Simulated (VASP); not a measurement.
Wanted: the native input for a VASP 6.6.1 run.

| Quantity | Value |
| --- | --- |
| Task | single point |
| Functional | PBE |
| Potentials or basis | VASP PAW PBE potentials, release 64 (Sn_d, F) |
| Cutoff | 600 eV |
| k mesh | 4 × 4 × 3 |
| Occupations | gaussian, width 0.2 eV |
| Spin | no spin polarisation |
| Dipole correction | no |
| Further INCAR settings | ALGO = Normal; EDIFF = 1e-06; NBANDS = 36 |

The structure of Sn3F2 lies in POSCAR:

```
Sn3F2
1.0
    4.9242745356      0.0000000000      0.0000000000
   -2.4621372678      4.2645468431      0.0000000000
    0.0000000000      0.0000000000      4.9972500208
Sn F
3 2
Direct
    0.0000000000      0.0000000000      0.0000000000
    0.3333333333      0.6666666667      0.5633676370
    0.6666666667      0.3333333333      0.4366323630
    0.3333333333      0.6666666667      0.0633317108
    0.6666666667      0.3333333333      0.9366682892
```

The cell was generated, and may not be a known phase.

One way to write it, as run:

INCAR

```
SYSTEM = Sn3F2
PREC = Accurate ; ENCUT = 600
EDIFF = 1E-6 ; ISMEAR = 0
SIGMA = 0.2 ; LREAL = .False.
LASPH = .True. ; NELM = 120
ALGO = Normal ; ISIF = 2
LWAVE = .False. ; LCHARG = .False.
GGA = PE ; NBANDS = 36
GGA_COMPAT = .False.
```

KPOINTS

```
regular mesh
0
Gamma
  4 4 3
  0 0 0
```

Potentials or basis: VASP PAW PBE potentials, release 64 (Sn_d, F).

Command:

```console
$ cat potpaw_PBE.64/Sn_d/POTCAR potpaw_PBE.64/F/POTCAR > POTCAR
$ mpirun -np 1 vasp_std > vasp.out
```

Results of the run:

| Property | Result |
| --- | --- |
| Pressure | -0.2 GPa |
| Largest force | 0.034 eV/Å |
| Band gap on the k mesh | 0.04 eV (least direct gap 0.55 eV) |

Caveat: spin-orbit coupling is left out, which moves the levels of the heavy elements.

It took 40 s on 1 thread of Intel(R) Xeon(R) Processor (Emerald Rapids), with other jobs on the host, peak memory 0.25 GiB.
